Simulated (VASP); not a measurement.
# N (Im-3m) in VASP: single point with PBE

Aim: the single point of N with PBE.

All numbers are computed with VASP 6.6.1; they aren't measurements. Logs are shortened: lines on timing, memory, paths and dates and some standing lists are left out, and cuts for length are marked.

## Step 1: The cell of the first run

The structure is cubic, space group Im-3m (No. 229). Conventional cell: a = 2.437 Å, b = 2.437 Å, c = 2.437 Å, α = 90.00°, β = 90.00°, γ = 90.00°. N (site symmetry m-3m) has 14 N at 2.11 to 2.44 Å within 2.8 Å.

## Step 2: Single point, PBE

INCAR

```
PREC     = Accurate       # precision mode
ENCUT    = 520            # plane-wave cutoff, eV
EDIFF    = 1E-6           # SCF threshold, eV
ISMEAR   = -1             # smearing method
SIGMA    = 0.05           # smearing width, eV
LREAL    = F              # projectors in reciprocal space
LASPH    = T              # aspherical terms in the spheres
NELM     = 60             # most SCF steps
ALGO     = Normal         # electronic algorithm
ISIF     = 2              # what is computed and relaxed
LWAVE    = F              # write WAVECAR
LCHARG   = T              # write CHGCAR
GGA      = PE             # functional
LELF     = T              # ELF
LVHAR    = T            
NBANDS   = 8              # bands
```

KPOINTS

```
regular mesh
0
Gamma
  16 16 16
```

POSCAR

```
N
1.0
   -1.2185361238      1.2185361238      1.2185361238
    1.2185361238     -1.2185361238      1.2185361238
    1.2185361238      1.2185361238     -1.2185361238
N
1
Direct
    0.0000000000      0.0000000000      0.0000000000
```

Potentials or basis: VASP PAW PBE potentials, release 64 (N).

Command:

```
cat potpaw_PBE.64/N/POTCAR > POTCAR
mpirun -np 1 vasp_std > vasp.out
```

OUTCAR:

```text
PREC = Accurate
   ENCUT = 520
   EDIFF = 1E-6
   ISMEAR = -1
   LREAL = F
   LASPH = T
   NELM = 60
   ISIF = 2
   GGA = PE

 ion  position               nearest neighbor table
   1  0.000  0.000  0.000-

  LATTYP: Found a body centered cubic cell.
 ALAT       =     2.4370722476

  Lattice vectors:

 A1 = (  -1.2185361238,   1.2185361238,   1.2185361238)
 A2 = (   1.2185361238,  -1.2185361238,   1.2185361238)
 A3 = (   1.2185361238,   1.2185361238,  -1.2185361238)

Analysis of symmetry for initial positions (statically):
=====================================================================
 Subroutine PRICEL returns:
 Original cell was already a primitive cell.

 Routine SETGRP: Setting up the symmetry group for a
 body centered cubic supercell.

 Subroutine GETGRP returns: Found 48 space group operations
 (whereof 48 operations were pure point group operations)
 out of a pool of 48 trial point group operations.

The static configuration has the point symmetry O_h .

Analysis of symmetry for dynamics (positions and initial velocities):
=====================================================================
 Subroutine PRICEL returns:
 Original cell was already a primitive cell.

 Routine SETGRP: Setting up the symmetry group for a
 body centered cubic supercell.

 Subroutine GETGRP returns: Found 48 space group operations
 (whereof 48 operations were pure point group operations)
 out of a pool of 48 trial point group operations.

The dynamic configuration has the point symmetry O_h .

 Subroutine INISYM returns: Found 48 space group operations
 (whereof 48 operations are pure point group operations),
 and found     1 'primitive' translations

----------------------------------------------------------------------------------------

                                     Primitive cell

  volume of cell :       7.2373

  direct lattice vectors                    reciprocal lattice vectors
    -1.218536124  1.218536124  1.218536124     0.000000000  0.410328418  0.410328418
     1.218536124 -1.218536124  1.218536124     0.410328418  0.000000000  0.410328418
     1.218536124  1.218536124 -1.218536124     0.410328418  0.410328418  0.000000000

  length of vectors
     2.110566477  2.110566477  2.110566477     0.580292014  0.580292014  0.580292014

  position of ions in fractional coordinates (direct lattice)
     0.000000000  0.000000000  0.000000000

  ion indices of the primitive-cell ions
   primitive index   ion index
                 1           1

----------------------------------------------------------------------------------------

 KPOINTS: regular mesh

Automatic generation of k-mesh.
 Grid dimensions read from file:
 generate k-points for:   16   16   16

 Generating k-lattice:

  Cartesian coordinates                     Fractional coordinates (reciprocal lattice)
     0.000000000  0.025645526  0.025645526     0.062500000  0.000000000  0.000000000
     0.025645526  0.000000000  0.025645526     0.000000000  0.062500000  0.000000000
     0.025645526  0.025645526  0.000000000     0.000000000  0.000000000  0.062500000

  Length of vectors
     0.036268251  0.036268251  0.036268251

  Shift w.r.t. Gamma in fractional coordinates (k-lattice)
     0.000000000  0.000000000  0.000000000

 Subroutine IBZKPT returns following result:
 ===========================================

 Found    145 irreducible k-points:

 Following reciprocal coordinates:
            Coordinates               Weight
  0.000000  0.000000  0.000000      1.000000
  0.062500  0.000000  0.000000     12.000000
  0.125000  0.000000  0.000000     12.000000
  0.187500  0.000000  0.000000     12.000000
  0.250000  0.000000  0.000000     12.000000
  0.312500  0.000000  0.000000     12.000000
[... 16 lines left out ...]
  0.187500  0.187500  0.000000     24.000000
  0.250000  0.187500  0.000000     48.000000
 [... further k-points ...]
   k-points           NKPTS =    145   k-points in BZ     NKDIM =    145   number of bands    NBANDS=      8
   number of dos      NEDOS =    301   number of ions     NIONS =      1
   total plane-waves  NPLWV =   4096
   dimension x,y,z NGX =    16 NGY =   16 NGZ =   16
   dimension x,y,z NGXF=    32 NGYF=   32 NGZF=   32
   ions per type =               1
   NGX,Y,Z   is equivalent  to a cutoff of  12.60, 12.60, 12.60 a.u.
   NGXF,Y,Z  is equivalent  to a cutoff of  25.21, 25.21, 25.21 a.u.
 SYSTEM =  unknown system
   PREC   = accura    normal or accurate (medium, high low for compatibility)
   ISTART =      0    job   : 0-new  1-cont  2-samecut
   ICHARG =      2    charge: 1-file 2-atom 10-const
   ISPIN  =      1    spin polarized calculation?
   LNONCOLLINEAR =      F non collinear calculations
   LSORBIT =      F    spin-orbit coupling
   LASPH  =      T    aspherical Exc in radial PAW
   ENCUT  =  520.0 eV  38.22 Ry    6.18 a.u.   3.92  3.92  3.92*2*pi/ulx,y,z
   NELM   =     60;   NELMIN=  2; NELMDL= -5     # of ELM steps
   EDIFF  = 0.1E-05   stopping-criterion for ELM
   LREAL  =      F    real-space projection
   EDIFFG = 0.1E-04   stopping-criterion for IOM
   NSW    =      0    number of steps for IOM
   IBRION =     -1    ionic relax: 0-MD 1-quasi-New 2-CG
   NFREE  =      0    steps in history (QN), initial steepest desc. (CG)
   ISIF   =      2    stress and relaxation
   ISYM   =      2    0-nonsym 1-usesym 2-fastsym
   POTIM  = 0.5000    time-step for ionic-motion
   TEBEG  =    0.0;   TEEND  =   0.0 temperature during run
   PSTRESS=    0.0 pullay stress
   NELECT =       5.0000    total number of electrons
   NUPDOWN=      -1.0000    fix difference up-down
   EMIN   =  10.00;   EMAX   =-10.00  energy-range for DOS
   EFERMI =   0.00;   METHOD = LEGACY
   ISMEAR =    -1;   SIGMA  =   0.05  broadening in eV -4-tet -1-fermi 0-gaus
   EFERMI_NEDOS =   21; number of points for ismear=-14 and -15
   IALGO  =     38    algorithm
   IMIX   =      4    mixing-type and parameters
     AMIX     =   0.40;   BMIX     =  1.00
     AMIX_MAG =   1.60;   BMIX_MAG =  1.00
  volume/ion in A,a.u.               =       7.24        48.84
  Fermi-wavevector in a.u.,A,eV,Ry     =   1.447237  2.734882 28.497347  2.094496
  Thomas-Fermi vector in A             =   2.565215
   LORBIT       =      0    0 simple, 1 ext, 2 COOP (PROOUT), +10 PAW based schemes
   GGA     = PE    functional components
   LHFCALC =     F    Hartree Fock is set to
   AEXX    =    0.0000 exact exchange contribution
   IVDW    =     0    specifies the selected vdW correction
   LEPSILON=     F    determine dielectric tensor
   LRPA    =     F    only Hartree local field effects (RPA)
 non-spin polarized calculation
  energy-cutoff  :      520.00
  volume of cell :        7.24
 maximum number of plane-waves:       208
   NGX =  7   NGY =  7   NGZ =  7

 number of electron       5.0000001 magnetization

 Free energy of the ion-electron system (eV)
  ---------------------------------------------------
  ext. energy  EPLUGINS =         0.00000000
  ---------------------------------------------------
  free energy    TOTEN  =        -4.06761560 eV

  energy without entropy =       -4.06343433  energy(sigma->0) =       -4.06552496

 E-fermi :   5.7532     XC(G=0): -12.8366

 val. band max:        5.7129021870   @ k =  -0.4375   0.4375   0.1875
 cond. band min:       5.7664389287   @ k =  -0.3125   0.3125   0.2500
 fundamental gap:      0.0535367417
 Fermi energy:         5.7531590245

 k-point     1 :       0.0000    0.0000    0.0000
  band No.  band energies     occupation
      1     -14.6470      2.00000
      2      10.2133      0.00000
      3      10.2133      0.00000
      4      10.2133      0.00000
      5      30.7475      0.00000
      6      39.9171      0.00000
      7      39.9171      0.00000
      8      39.9171      0.00000

 k-point     2 :       0.0625    0.0000    0.0000
  band No.  band energies     occupation
      1     -14.4908      2.00000
      2       9.8527      0.00000
      3      10.0710      0.00000
      4      10.1891      0.00000
      5      30.8883      0.00000
      6      38.6774      0.00000
      7      38.8456      0.00000
      8      40.3845      0.00000

 k-point     3 :       0.1250    0.0000    0.0000
  band No.  band energies     occupation
      1     -14.0244      2.00000
      2       8.8146      0.00000
      3       9.6804      0.00000
      4      10.1191      0.00000
      5      31.1909      0.00000
      6      35.7581      0.00000
      7      36.8741      0.00000
      8      41.7453      0.00000

 k-point     4 :       0.1875    0.0000    0.0000
  band No.  band energies     occupation
      1     -13.2551      2.00000
      2       7.2147      0.00000
      3       9.1316      0.00000
      4      10.0115      0.00000
      5      30.9642      0.00000
      6      33.7013      0.00000
      7      34.9469      0.00000
      8      41.1820      0.00000

 k-point     5 :       0.2500    0.0000    0.0000
  band No.  band energies     occupation
      1     -12.1971      2.00000
      2       5.2089      1.99996
      3       8.5310      0.00000
      4       9.8807      0.00000
      5      29.3754      0.00000
      6      33.2946      0.00000
      7      33.6607      0.00000
      8      40.9599      0.00000

 k-point     6 :       0.3125    0.0000    0.0000
  band No.  band energies     occupation
      1     -10.8792      2.00000
      2       2.9721      2.00000
      3       7.9730      0.00000
      4       9.7460      0.00000
      5      27.7428      0.00000
      6      31.9831      0.00000
      7      34.2470      0.00000
      8      41.1916      0.00000

 k-point     7 :       0.3750    0.0000    0.0000
  band No.  band energies     occupation
      1      -9.3641      2.00000
      2       0.6992      2.00000
      3       7.5282      0.00000
      4       9.6291      0.00000
      5      26.5586      0.00000
      6      31.0368      0.00000
      7      34.8359      0.00000
      8      41.7522      0.00000
[... 133 lines left out ...]
 k-point    20 :       0.3125    0.1250    0.0000
  band No.  band energies     occupation
      1      -8.9619      2.00000
      2       0.9564      2.00000
      3       6.4861      0.00000
      4       9.0541      0.00000
      5      27.5455      0.00000
      6      30.8990      0.00000
      7      34.1437      0.00000
      8      42.2268      0.00000

 k-point    21 :       0.3750    0.1250    0.0000
  band No.  band energies     occupation
      1      -7.4840      2.00000
      2      -0.9325      2.00000
      3       6.1051      0.00175
      4       8.9465      0.00000
      5      26.9227      0.00000
      6      30.6521      0.00000
      7      34.4481      0.00000
      8      42.7427      0.00000

 k-point    22 :       0.4375    0.1250    0.0000
  band No.  band energies     occupation
      1      -6.7082      2.00000
      2      -1.8549      2.00000
      3       5.9769      0.02253
      4       8.9086      0.00000
      5      26.7180      0.00000
      6      30.5664      0.00000
      7      34.5679      0.00000
      8      42.9588      0.00000

 k-point    23 :       0.1875    0.1875    0.0000
  band No.  band energies     occupation
      1     -10.5901      2.00000
      2       3.6197      2.00000
      3       6.7538      0.00000
      4       9.1128      0.00000
      5      29.8399      0.00000
      6      30.3432      0.00000
      7      33.7148      0.00000
      8      41.7290      0.00000

 k-point    24 :       0.2500    0.1875    0.0000
  band No.  band energies     occupation
      1      -9.2134      2.00000
      2       2.0304      2.00000
      3       5.6555      1.75152
      4       8.8848      0.00000
      5      28.9199      0.00000
      6      30.2631      0.00000
      7      33.7609      0.00000
      8      42.4840      0.00000

 [... further k-points ...]

------------------------ aborting loop because EDIFF is reached ----------------------------------------

  FORCE on cell =-STRESS in cart. coord.  units (eV):
  Direction    XX          YY          ZZ          XY          YZ          ZX
  --------------------------------------------------------------------------------------
  -------------------------------------------------------------------------------------
  Total       -0.0121799     -0.0121799     -0.0121799     -0.0000000     -0.0000000      0.0000000
  in kB       -2.6963721     -2.6963721     -2.6963721     -0.0000000     -0.0000000      0.0000000
  external PRESSURE =      -2.6963721 kB  Pullay stress =       0.0000000 kB

 VOLUME and BASIS-vectors are now :
 -----------------------------------------------------------------------------
  energy-cutoff  :      520.00
  volume of cell :        7.24
      direct lattice vectors                 reciprocal lattice vectors
    -1.218536124  1.218536124  1.218536124     0.000000000  0.410328418  0.410328418
     1.218536124 -1.218536124  1.218536124     0.410328418  0.000000000  0.410328418
     1.218536124  1.218536124 -1.218536124     0.410328418  0.410328418  0.000000000

 POSITION                                       TOTAL-FORCE (eV/Angst)
 -----------------------------------------------------------------------------------
      0.00000      0.00000      0.00000         0.000000     -0.000000      0.000000
 -----------------------------------------------------------------------------------
    total drift:                                0.000000      0.000000      0.000000

  FREE ENERGIE OF THE ION-ELECTRON SYSTEM (eV)
  ---------------------------------------------------
  free  energy   TOTEN  =        -4.0676155984 eV

  energy  without entropy=       -4.0634343283  energy(sigma->0) =       -4.06552496
```

Run time: 5.5 s. Hardware: 1 thread of Intel Xeon 8259CL, shared host; peak memory 0.11 GiB.

What came out:

```yaml
Free_energy: -4.0676 eV
Pressure: -0.3 GPa
Band_gap_on_the_k_mesh: zero (an odd number of electrons rules out a gap without spin polarisation)
```
